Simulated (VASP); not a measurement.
# TiS2 in VASP: single point with PBEsol+D3(BJ)

Aim: the single point of TiS2 with PBEsol+D3(BJ).

Program: VASP 6.6.1. These are calculated values, not measurements. Logs are shortened: lines on timing, memory, paths and dates and some standing lists are left out, and cuts for length are marked.

## (1) The cell of the first run

The cell holds a slab with vacuum, 3 atoms: a = 3.280 Å, b = 3.280 Å, c = 24.420 Å, α = 90.00°, β = 90.00°, γ = 120.00°.

## (2) Single point, PBEsol+D3(BJ)

File INCAR:

```
SYSTEM = TiS2
  PREC = Accurate
  ENCUT = 400
  EDIFF = 1E-6
  ISMEAR = 0
  SIGMA = 0.04
  LREAL = .FALSE.
  LASPH = .TRUE.
  NELM = 120
  ALGO = Normal
  ISIF = 2
  LWAVE = .FALSE.
  LCHARG = .FALSE.
  LDIPOL = .TRUE.
  IDIPOL = 3
  DIPOL = 0.5 0.5 0.624
  GGA = PS
  IVDW = 12
  NBANDS = 19
  GGA_COMPAT = .FALSE.
  NELMDL = -8
```

File KPOINTS:

```
regular mesh
0
G
  12 12 1
  0 0 0
```

File POSCAR:

```
TiS2
1.0
    3.2803609098      0.0000000000      0.0000000000
   -1.6401804549      2.8408758815      0.0000000000
    0.0000000000      0.0000000000     24.4200000000
S Ti
2 1
Direct
    0.3333333333      0.6666666667      0.5643820679
    0.6666666667      0.3333333333      0.6829693275
    0.0000000000      0.0000000000      0.6236189404
```

Potentials or basis: VASP PAW PBE potentials, release 64 (S, Ti_sv).

On the command line:

```sh
cat potpaw_PBE.64/S/POTCAR potpaw_PBE.64/Ti_sv/POTCAR > POTCAR
mpirun -np 1 vasp_std > vasp.out
```

OUTCAR:

```text
SYSTEM = TiS2
   PREC = Accurate
   ENCUT = 400
   EDIFF = 1E-6
   ISMEAR = 0
   LREAL = .FALSE.
   LASPH = .TRUE.
   NELM = 120
   ISIF = 2
   GGA = PS
   IVDW = 12
   NELMDL = -8
 IVDW          = 12

 ion  position               nearest neighbor table
   1  0.333  0.667  0.564-   3 2.38   3 2.38   3 2.38
   2  0.667  0.333  0.683-   3 2.38   3 2.38   3 2.38
   3  0.000  0.000  0.624-   1 2.38   1 2.38   1 2.38   2 2.38   2 2.38   2 2.38

  LATTYP: Found a hexagonal cell.
 ALAT       =     3.2803609098
 C/A-ratio  =     7.4443028287

  Lattice vectors:

 A1 = (   3.2803609098,   0.0000000000,   0.0000000000)
 A2 = (  -1.6401804549,   2.8408758815,   0.0000000000)
 A3 = (   0.0000000000,   0.0000000000,  24.4200000000)

Analysis of symmetry for initial positions (statically):
=====================================================================
 Subroutine PRICEL returns:
 Original cell was already a primitive cell.

 Routine SETGRP: Setting up the symmetry group for a
 hexagonal supercell.

 Subroutine GETGRP returns: Found  6 space group operations
 (whereof  6 operations were pure point group operations)
 out of a pool of 24 trial point group operations.

The static configuration has the point symmetry C_3v.

Analysis of symmetry for dynamics (positions and initial velocities):
=====================================================================
 Subroutine PRICEL returns:
 Original cell was already a primitive cell.

 Routine SETGRP: Setting up the symmetry group for a
 hexagonal supercell.

 Subroutine GETGRP returns: Found  6 space group operations
 (whereof  6 operations were pure point group operations)
 out of a pool of 24 trial point group operations.

The dynamic configuration has the point symmetry C_3v.

 Subroutine INISYM returns: Found  6 space group operations
 (whereof  6 operations are pure point group operations),
 and found     1 'primitive' translations

----------------------------------------------------------------------------------------

                                     Primitive cell

  volume of cell :     227.5724

  direct lattice vectors                    reciprocal lattice vectors
     3.280360910  0.000000000  0.000000000     0.304844506  0.176002057  0.000000000
    -1.640180455  2.840875882  0.000000000     0.000000000  0.352004115  0.000000000
     0.000000000  0.000000000 24.420000000     0.000000000  0.000000000  0.040950041
[... 85 lines left out ...]
   NFREE  =      0    steps in history (QN), initial steepest desc. (CG)
   ISIF   =      2    stress and relaxation
   ISYM   =      2    0-nonsym 1-usesym 2-fastsym
   POTIM  = 0.5000    time-step for ionic-motion
   TEBEG  =    0.0;   TEEND  =   0.0 temperature during run
   PSTRESS=    0.0 pullay stress
   NELECT =      24.0000    total number of electrons
   NUPDOWN=      -1.0000    fix difference up-down
   EMIN   =  10.00;   EMAX   =-10.00  energy-range for DOS
   EFERMI =   0.00;   METHOD = LEGACY
   ISMEAR =     0;   SIGMA  =   0.04  broadening in eV -4-tet -1-fermi 0-gaus
   EFERMI_NEDOS =   21; number of points for ismear=-14 and -15
   IALGO  =     38    algorithm
   IMIX   =      4    mixing-type and parameters
     AMIX     =   0.40;   BMIX     =  1.00
     AMIX_MAG =   1.60;   BMIX_MAG =  1.00
  volume/ion in A,a.u.               =      75.86       511.91
  Fermi-wavevector in a.u.,A,eV,Ry     =   0.773462  1.461630  8.139587  0.598243
  Thomas-Fermi vector in A             =   1.875311
   LORBIT       =      0    0 simple, 1 ext, 2 COOP (PROOUT), +10 PAW based schemes
   GGA     = PS    functional components
   LHFCALC =     F    Hartree Fock is set to
   AEXX    =    0.0000 exact exchange contribution
   IVDW    =    12    specifies the selected vdW correction
   LEPSILON=     F    determine dielectric tensor
   LRPA    =     F    only Hartree local field effects (RPA)
 non-spin polarized calculation
 Gauss-broadening in eV      SIGMA  =   0.04
  energy-cutoff  :      400.00
  volume of cell :      227.57
 maximum number of plane-waves:      4183
 NGX is ok and might be reduce to    24
   NGX = 11   NGY = 11   NGZ = 79

 dipolmoment           0.000000      0.000000     -0.000001 electrons x Angstroem

 number of electron      23.9999991 magnetization

 dipolmoment           0.000000      0.000000      0.000382 electrons x Angstroem

 Free energy of the ion-electron system (eV)
  ---------------------------------------------------
  ext. energy  EPLUGINS =         0.00000000
  ---------------------------------------------------
  free energy    TOTEN  =       -21.03779651 eV

  energy without entropy =      -21.03711371  energy(sigma->0) =      -21.03745511

 E-fermi :  -2.9828     XC(G=0):  -2.9035

 val. band max:       -2.9895404354   @ k =   0.5000   0.0000   0.0000
 cond. band min:      -2.9332592989   @ k =   0.4167  -0.0000   0.0000
 fundamental gap:      0.0562811364
 Fermi energy:        -2.9828411291

 k-point     1 :       0.0000    0.0000    0.0000
  band No.  band energies     occupation
      1     -60.0623      2.00000
      2     -36.4368      2.00000
      3     -36.3486      2.00000
      4     -36.3486      2.00000
      5     -16.7462      2.00000
      6     -15.5142      2.00000
[... 395 lines left out ...]
      6     -14.7269      2.00000
[... 11 lines left out ...]
     18       4.7599      0.00000
     19       5.5084      0.00000

------------------------ aborting loop because EDIFF is reached ----------------------------------------

 vacuum level on the upper side and lower side of the slab       (xc-potential included)        -0.004        -0.012

 Edisp (eV)   -0.66217

 E8    (eV) :    -0.4342

  FORCE on cell =-STRESS in cart. coord.  units (eV):
  Direction    XX          YY          ZZ          XY          YZ          ZX
  --------------------------------------------------------------------------------------
  -------------------------------------------------------------------------------------
  Total       0.74118     0.74118    -0.01277     0.00000    -0.00000     0.00000
  in kB       5.21814     5.21814    -0.08992     0.00000    -0.00000     0.00000
  external pressure =        3.45 kB  Pullay stress =        0.00 kB

 VOLUME and BASIS-vectors are now :
 -----------------------------------------------------------------------------
  energy-cutoff  :      400.00
  volume of cell :      227.57
      direct lattice vectors                 reciprocal lattice vectors
     3.280360910  0.000000000  0.000000000     0.304844506  0.176002057  0.000000000
    -1.640180455  2.840875882  0.000000000     0.000000000  0.352004115  0.000000000
     0.000000000  0.000000000 24.420000000     0.000000000  0.000000000  0.040950041

 POSITION                                       TOTAL-FORCE (eV/Angst)
 -----------------------------------------------------------------------------------
     -0.00000      1.89392     13.78221         0.000000     -0.000000     -0.041689
      1.64018      0.94696     16.67811        -0.000000      0.000000      0.018795
      0.00000      0.00000     15.22877         0.000000     -0.000000      0.022894
 -----------------------------------------------------------------------------------
    total drift:                                0.000000      0.000000      0.000550

  FREE ENERGIE OF THE ION-ELECTRON SYSTEM (eV)
  ---------------------------------------------------
  free  energy   TOTEN  =       -21.6999648713 eV

  energy  without entropy=      -21.6992820703  energy(sigma->0) =      -21.69962347

 vacuum level on the upper side and lower side of the slab         2.767         2.759
```

stdout:

```text
POSCAR found type information on POSCAR S Ti
 POSCAR found :  2 types and       3 ions
 scaLAPACK will be used
 -----------------------------------------------------------------------------
|                                                                             |
|                                                                             |
|     You enforced a specific xc type in the INCAR file but a different       |
|     I HOPE YOU KNOW WHAT YOU ARE DOING!                                     |
|                                                                             |
 -----------------------------------------------------------------------------

 LDA part: xc-table for (Slater+PW92), standard interpolation
 POSCAR, INCAR and KPOINTS ok, starting setup
 FFT: planning ... GRIDC
 FFT: planning ... GRID_SOFT
 FFT: planning ... GRID
 WAVECAR not read
 entering main loop
```

It took 1.9 min on 1 thread of Intel Xeon 8481C, shared host; peak memory 0.31 GiB.

What came out:

```yaml
Free_energy: -21.7000 eV
Largest_force: 0.042 eV/Å
Band_gap_on_the_k_mesh: zero (bands 12 and 13 overlap by 0.44 eV)
Dispersion_energy_per_atom: -0.221 eV
```

Forces in eV/Å, atoms in the order of the input:
```
S    0.000  0.000 -0.042
S    0.000  0.000  0.019
Ti   0.000  0.000  0.023
```

Caveat: the PAW data sets were made with another functional, which shifts forces and pressure a little.

The gap in the log of VASP goes by the Fermi energy; the results here count the filled bands.